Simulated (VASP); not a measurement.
# CdS (Fm-3m) in VASP: settings compared

The runs below take CdS through single point, relaxation of cell and atoms, with PBEsol, PBEsol+D4, PBE+D4.

Everything below comes from runs of VASP 6.6.1. Logs are shortened: lines on timing, memory, paths and dates and some standing lists are left out, and cuts for length are marked.

### Step 1. The cell of the first run

It takes space group Fm-3m (No. 225, cubic). Conventional cell: a = 5.614 Å, b = 5.614 Å, c = 5.614 Å, α = 90.00°, β = 90.00°, γ = 90.00°. Within 3.7 Å of Cd (site symmetry m-3m) lie 6 S at 2.81 Å. Within 3.7 Å of S (site symmetry m-3m) lie 6 Cd at 2.81 Å.

### Step 2. Single point, PBEsol (volume scaled by 1.06)

File INCAR:

```
SYSTEM = CdS
ALGO = Normal
EDIFF = 1E-6
ENCUT = 520
GGA = PS
ISIF = 2
ISMEAR = -1
LASPH = .TRUE.
LCHARG = .FALSE.
LREAL = .FALSE.
LWAVE = .FALSE.
NBANDS = 16
NELM = 60
PREC = Accurate
SIGMA = 0.05
```

File KPOINTS:

```
k-points
0
G
  8 8 8
  0 0 0
```

File POSCAR:

```
CdS
1.0
    0.0000000000      2.8072428857      2.8072428857
    2.8072428857      0.0000000000      2.8072428857
    2.8072428857      2.8072428857      0.0000000000
Cd S
1 1
Direct
    0.0000000000      0.0000000000      0.0000000000
    0.5000000000      0.5000000000      0.5000000000
```

Potentials or basis: VASP PAW PBE potentials, release 64 (Cd, S).

Launch:

```console
$ cat potpaw_PBE.64/Cd/POTCAR potpaw_PBE.64/S/POTCAR > POTCAR
$ mpirun -np 1 vasp_std > vasp.out
```

OUTCAR:

```text
SYSTEM = CdS
   EDIFF = 1E-6
   ENCUT = 520
   GGA = PS
   ISIF = 2
   ISMEAR = -1
   LASPH = .TRUE.
   LREAL = .FALSE.
   NELM = 60
   PREC = Accurate

 ion  position               nearest neighbor table
   1  0.000  0.000  0.000-   2 2.81   2 2.81   2 2.81   2 2.81   2 2.81   2 2.81
   2  0.500  0.500  0.500-   1 2.81   1 2.81   1 2.81   1 2.81   1 2.81   1 2.81

  LATTYP: Found a face centered cubic cell.
 ALAT       =     5.6144857714

  Lattice vectors:

 A1 = (   0.0000000000,   2.8072428857,   2.8072428857)
 A2 = (   2.8072428857,   0.0000000000,   2.8072428857)
 A3 = (   2.8072428857,   2.8072428857,   0.0000000000)

Analysis of symmetry for initial positions (statically):
=====================================================================
 Subroutine PRICEL returns:
 Original cell was already a primitive cell.

 Routine SETGRP: Setting up the symmetry group for a
 face centered cubic supercell.

 Subroutine GETGRP returns: Found 48 space group operations
[... 9 lines left out ...]

 Routine SETGRP: Setting up the symmetry group for a
 face centered cubic supercell.

 Subroutine GETGRP returns: Found 48 space group operations
[... 11 lines left out ...]
                                     Primitive cell

  volume of cell :      44.2456

  direct lattice vectors                    reciprocal lattice vectors
     0.000000000  2.807242886  2.807242886    -0.178110702  0.178110702  0.178110702
     2.807242886  0.000000000  2.807242886     0.178110702 -0.178110702  0.178110702
     2.807242886  2.807242886  0.000000000     0.178110702  0.178110702 -0.178110702

  length of vectors
     3.970040962  3.970040962  3.970040962     0.308496785  0.308496785  0.308496785

  position of ions in fractional coordinates (direct lattice)
     0.000000000  0.000000000  0.000000000
     0.500000000  0.500000000  0.500000000

  ion indices of the primitive-cell ions
   primitive index   ion index
                 1           1
                 2           2

----------------------------------------------------------------------------------------

 KPOINTS: k-points

Automatic generation of k-mesh.
 Grid dimensions read from file:
 generate k-points for:    8    8    8

 Generating k-lattice:

  Cartesian coordinates                     Fractional coordinates (reciprocal lattice)
    -0.022263838  0.022263838  0.022263838     0.125000000  0.000000000  0.000000000
     0.022263838 -0.022263838  0.022263838     0.000000000  0.125000000  0.000000000
     0.022263838  0.022263838 -0.022263838     0.000000000  0.000000000  0.125000000

  Length of vectors
[... 48 lines left out ...]
   ICHARG =      2    charge: 1-file 2-atom 10-const
   ISPIN  =      1    spin polarized calculation?
   LNONCOLLINEAR =      F non collinear calculations
   LSORBIT =      F    spin-orbit coupling
   LASPH  =      T    aspherical Exc in radial PAW
   ENCUT  =  520.0 eV  38.22 Ry    6.18 a.u.   7.38  7.38  7.38*2*pi/ulx,y,z
   NELM   =     60;   NELMIN=  2; NELMDL= -5     # of ELM steps
   EDIFF  = 0.1E-05   stopping-criterion for ELM
   LREAL  =      F    real-space projection
   EDIFFG = 0.1E-04   stopping-criterion for IOM
   NSW    =      0    number of steps for IOM
   IBRION =     -1    ionic relax: 0-MD 1-quasi-New 2-CG
   NFREE  =      0    steps in history (QN), initial steepest desc. (CG)
   ISIF   =      2    stress and relaxation
   ISYM   =      2    0-nonsym 1-usesym 2-fastsym
   POTIM  = 0.5000    time-step for ionic-motion
   TEBEG  =    0.0;   TEEND  =   0.0 temperature during run
   PSTRESS=    0.0 pullay stress
   NELECT =      18.0000    total number of electrons
   NUPDOWN=      -1.0000    fix difference up-down
   EMIN   =  10.00;   EMAX   =-10.00  energy-range for DOS
   EFERMI =   0.00;   METHOD = LEGACY
   ISMEAR =    -1;   SIGMA  =   0.05  broadening in eV -4-tet -1-fermi 0-gaus
   EFERMI_NEDOS =   21; number of points for ismear=-14 and -15
   IALGO  =     38    algorithm
   IMIX   =      4    mixing-type and parameters
     AMIX     =   0.40;   BMIX     =  1.00
     AMIX_MAG =   1.60;   BMIX_MAG =  1.00
  volume/ion in A,a.u.               =      22.12       149.29
  Fermi-wavevector in a.u.,A,eV,Ry     =   1.213042  2.292316 20.020562  1.471470
  Thomas-Fermi vector in A             =   2.348506
   LORBIT       =      0    0 simple, 1 ext, 2 COOP (PROOUT), +10 PAW based schemes
   GGA     = PS    functional components
   LHFCALC =     F    Hartree Fock is set to
   AEXX    =    0.0000 exact exchange contribution
   IVDW    =     0    specifies the selected vdW correction
   LEPSILON=     F    determine dielectric tensor
   LRPA    =     F    only Hartree local field effects (RPA)
 non-spin polarized calculation
  energy-cutoff  :      520.00
  volume of cell :       44.25
 maximum number of plane-waves:      1243
 NGX is ok and might be reduce to    30
   NGX = 15   NGY = 15   NGZ = 15

 number of electron      17.9999994 magnetization

 Free energy of the ion-electron system (eV)
  ---------------------------------------------------
  ext. energy  EPLUGINS =         0.00000000
  ---------------------------------------------------
  free energy    TOTEN  =        -6.53120299 eV

  energy without entropy =       -6.52921151  energy(sigma->0) =       -6.53020725

 E-fermi :   2.2233     XC(G=0): -10.2262

 val. band max:        2.2035959805   @ k =   0.5000   0.5000   0.0000
 cond. band min:       2.5366985093   @ k =   0.0000   0.0000   0.0000
 fundamental gap:      0.3331025288
 Fermi energy:         2.2233375455

 k-point     1 :       0.0000    0.0000    0.0000
  band No.  band energies     occupation
      1     -10.2377      2.00000
      2      -5.3744      2.00000
      3      -5.3744      2.00000
      4      -5.3733      2.00000
      5      -5.3733      2.00000
      6      -5.3733      2.00000
[... 433 lines left out ...]
      3      -5.4353      2.00000
      4      -5.4039      2.00000
      5      -5.1966      2.00000
      6      -5.1207      2.00000
[... 8 lines left out ...]
     15      13.9210      0.00000
     16      16.1259      0.00000

 [... further k-points ...]
[... 5 lines left out ...]
  --------------------------------------------------------------------------------------
  -------------------------------------------------------------------------------------
  Total       -1.9853333     -1.9853333     -1.9853333      0.0000000      0.0000000     -0.0000000
  in kB      -71.8909206    -71.8909206    -71.8909206      0.0000000      0.0000000     -0.0000000
  external PRESSURE =     -71.8909206 kB  Pullay stress =       0.0000000 kB

 VOLUME and BASIS-vectors are now :
 -----------------------------------------------------------------------------
  energy-cutoff  :      520.00
  volume of cell :       44.25
      direct lattice vectors                 reciprocal lattice vectors
     0.000000000  2.807242886  2.807242886    -0.178110702  0.178110702  0.178110702
     2.807242886  0.000000000  2.807242886     0.178110702 -0.178110702  0.178110702
     2.807242886  2.807242886  0.000000000     0.178110702  0.178110702 -0.178110702

 POSITION                                       TOTAL-FORCE (eV/Angst)
 -----------------------------------------------------------------------------------
      0.00000      0.00000      0.00000        -0.000000     -0.000000     -0.000000
      2.80724      2.80724      2.80724         0.000000      0.000000      0.000000
 -----------------------------------------------------------------------------------
    total drift:                               -0.000000      0.000000      0.000000

  FREE ENERGIE OF THE ION-ELECTRON SYSTEM (eV)
  ---------------------------------------------------
  free  energy   TOTEN  =        -6.5312029897 eV

  energy  without entropy=       -6.5292115074  energy(sigma->0) =       -6.53020725
```

stdout:

```text
POSCAR found type information on POSCAR CdS
 POSCAR found :  2 types and       2 ions
 scaLAPACK will be used
 -----------------------------------------------------------------------------
|                                                                             |
|                                                                             |
|     You enforced a specific xc type in the INCAR file but a different       |
|     I HOPE YOU KNOW WHAT YOU ARE DOING!                                     |
|                                                                             |
 -----------------------------------------------------------------------------

 LDA part: xc-table for (Slater+PW92), standard interpolation
 POSCAR, INCAR and KPOINTS ok, starting setup
 FFT: planning ... GRIDC
 FFT: planning ... GRID_SOFT
 FFT: planning ... GRID
 WAVECAR not read
 entering main loop
```

It took 42 s on 1 thread of AMD EPYC 7R13, shared host; peak memory 0.14 GiB.

Results:

- Free energy: -6.5312 eV
- Pressure: -7.2 GPa

Caveat: the cell differs from its parent crystal (volume scaled by 1.06); the PAW data sets were made with another functional, which shifts forces and pressure a little.

### Step 3. Relaxation of cell and atoms, PBEsol+D4

This run uses another cell than the first one, of 20.87 Å³/atom, 0.943 times its volume.

File INCAR:

```
PREC = Accurate ; ENCUT = 540
EDIFF = 1E-7 ; ISMEAR = -1
SIGMA = 0.05 ; LREAL = F
LASPH = T ; NELM = 120
ALGO = Normal ; ISIF = 3
LWAVE = F ; LCHARG = F
GGA = PS ; IVDW = 13
IBRION = 2 ; NSW = 60
EDIFFG = -0.01 ; GGA_COMPAT = F
NELMIN = 4
```

File KPOINTS:

```
regular mesh
0
Gamma
  8 8 8
```

File POSCAR:

```
CdS
1.0
    0.0000000000      2.7532440000      2.7532440000
    2.7532440000      0.0000000000      2.7532440000
    2.7532440000      2.7532440000      0.0000000000
Cd S
1 1
Direct
    0.0000000000      0.0000000000      0.0000000000
    0.5000000000      0.5000000000      0.5000000000
```

Potentials or basis: VASP PAW PBE potentials, release 64 (Cd_sv_GW, S).

Launch:

```console
$ cat potpaw_PBE.64/Cd_sv_GW/POTCAR potpaw_PBE.64/S/POTCAR > POTCAR
$ mpirun -np 1 vasp_std > vasp.out
```

Run time: 34 s. Hardware: 1 thread of AMD EPYC 9R45 (Zen 5), shared host; peak memory 0.17 GiB.

The run converged. Its results:

```yaml
Free_energy: -7.2144 eV
Relaxed_volume: 19.09 Å³/atom
Relaxed_cell: a = 3.780 Å, b = 3.780 Å, c = 3.780 Å, α = 60.00°, β = 60.00°, γ = 60.00°
Space_group_after_relaxing_to_0.05_Å: Fm-3m (No. 225)
Energy_gained_by_relaxing: 42.8 meV/atom
Ionic_steps: 3
Pressure_after_relaxing: 0.0 GPa
Dispersion_energy_per_atom: -0.235 eV
```

The path:
```
step  energy change (eV)  largest force (eV/Å)  pressure (GPa)  volume (Å³)
   1              0.0000                0.0000           -7.08        41.74
   2             -0.0587                0.0000            5.11        36.41
   3             -0.0856                0.0000           -0.01        38.18
```

Final structure:
```cif
data_structure
_symmetry_space_group_name_H-M 'P 1'
_symmetry_Int_Tables_number 1
_cell_length_a 3.7797
_cell_length_b 3.7797
_cell_length_c 3.7797
_cell_angle_alpha 60.000
_cell_angle_beta 60.000
_cell_angle_gamma 60.000
_cell_volume 38.18
loop_
_atom_site_label
_atom_site_type_symbol
_atom_site_fract_x
_atom_site_fract_y
_atom_site_fract_z
_atom_site_occupancy
Cd1 Cd 0.00000 0.00000 0.00000 1
S1 S 0.50000 0.50000 0.50000 1
```

Levels at points of the mesh, in eV from the Fermi level:
| k point | band 10 | band 11 | band 12 | band 13 | band 14 | band 15 | band 16 | band 17 |
| --- | --- | --- | --- | --- | --- | --- | --- | --- |
| (0.00, 0.00, 0.00) | -7.90 | -1.07 | -1.07 | -1.07 | 0.98 | 9.03 | 9.03 | 9.03 |
| (0.50, 0.00, 0.00) | -7.65 | -5.37 | -0.13 | -0.13 | 3.13 | 5.59 | 5.59 | 7.23 |
| (0.50, 0.50, 0.00) | -6.73 | -4.94 | -2.62 | -2.62 | -0.01 | 5.67 | 10.01 | 11.52 |

Caveat: the PAW data sets were made with another functional, which shifts forces and pressure a little; pairwise dispersion overbinds metals, which lowers pressure and volume.

### Step 4. Relaxation of cell and atoms, PBE+D4

This run uses another cell than the first one, of 20.87 Å³/atom, 0.943 times its volume.

File INCAR:

```
SYSTEM = CdS
PREC = Accurate
ENCUT = 540
EDIFF = 1E-7
ISMEAR = -1
SIGMA = 0.05
LREAL = .FALSE.
LASPH = .TRUE.
NELM = 120
ALGO = Normal
ISIF = 3
LWAVE = .FALSE.
LCHARG = .FALSE.
GGA = PE
IVDW = 13
IBRION = 2
NSW = 60
EDIFFG = -0.01
GGA_COMPAT = .FALSE.
NELMIN = 4
```

File KPOINTS:

```
Automatic mesh
0
G
  8 8 8
  0 0 0
```

POSCAR is that of step 3.

Launch:

```console
$ cat potpaw_PBE.64/Cd_sv_GW/POTCAR potpaw_PBE.64/S/POTCAR > POTCAR
$ mpirun -np 1 vasp_std > vasp.out
```

Run time: 41 s. Hardware: 1 thread of Intel Xeon Platinum 8559C (Emerald Rapids), shared host; peak memory 0.2 GiB.

The run converged. Its results:

- Free energy: -6.7365 eV
- Relaxed volume: 19.71 Å³/atom
- Relaxed cell: a = 3.820 Å, b = 3.820 Å, c = 3.820 Å, α = 60.00°, β = 60.00°, γ = 60.00°
- Space group after relaxing (to 0.05 Å): Fm-3m (No. 225)
- Energy gained by relaxing: 17.1 meV/atom
- Ionic steps: 3
- Pressure after relaxing: 0.0 GPa
- Band gap on the k mesh: 0.26 eV, indirect (least direct gap 1.94 eV)
- Dispersion energy per atom: -0.399 eV

Step by step:
```csv
step,energy change (eV),largest force (eV/Å),pressure (GPa),volume (Å³)
1,0.0000,0.0000,-4.48,41.74
2,-0.0250,0.0000,2.74,38.31
3,-0.0343,0.0000,0.00,39.42
```

Final structure:
```
CELL_PARAMETERS angstrom
0.00000 2.70131 2.70131
2.70131 0.00000 2.70131
2.70131 2.70131 0.00000
ATOMIC_POSITIONS crystal
Cd 0.00000 0.00000 0.00000
S 0.50000 0.50000 0.50000
```

Levels at points of the mesh, in eV from the valence-band top:
| k point | band 10 | band 11 | band 12 | band 13 | band 14 | band 15 | band 16 | band 17 |
| --- | --- | --- | --- | --- | --- | --- | --- | --- |
| (0.00, 0.00, 0.00) | -7.70 | -0.85 | -0.85 | -0.85 | 1.09 | 9.24 | 9.24 | 9.24 |
| (0.50, 0.00, 0.00) | -7.47 | -5.02 | 0.00 | 0.00 | 3.47 | 5.87 | 5.87 | 7.15 |
| (0.50, 0.50, 0.00) | -6.64 | -4.49 | -2.30 | -2.30 | 0.26 | 5.99 | 10.07 | 11.54 |

A k mesh can miss the band edges.

### Step 5. Summary

| task | level | potentials or basis | cell | cutoff (eV) | second run | pressure (GPa) | relaxed volume (Å³/atom) |
| --- | --- | --- | --- | --- | --- | --- | --- |
| single point | PBEsol | VASP PAW PBE potentials, release 64 (Cd, S) | a = 3.970 Å, angles 60.0°, 2 atoms | 520 | - | -7.2 | - |
| relaxation of cell and atoms | PBEsol+D4 | VASP PAW PBE potentials, release 64 (Cd_sv_GW, S) | relaxed from a = 3.894 Å, angles 60.0°, 2 atoms | 540 | valence_matched | 0.0 | 19.09 |
| relaxation of cell and atoms | PBE+D4 | VASP PAW PBE potentials, release 64 (Cd_sv_GW, S) | relaxed from a = 3.894 Å, angles 60.0°, 2 atoms | 540 | valence_matched | 0.0 | 19.71 |

Alike in all rows: no spin polarisation; k mesh 8 × 8 × 8; smearing fermi-dirac 0.05 eV.

Caveats: the PAW data sets were made with another functional, which shifts forces and pressure a little (some runs); pairwise dispersion overbinds metals, which lowers pressure and volume (some runs).

Total energies depend on the potentials used, so only differences within one code and one set of settings carry meaning.
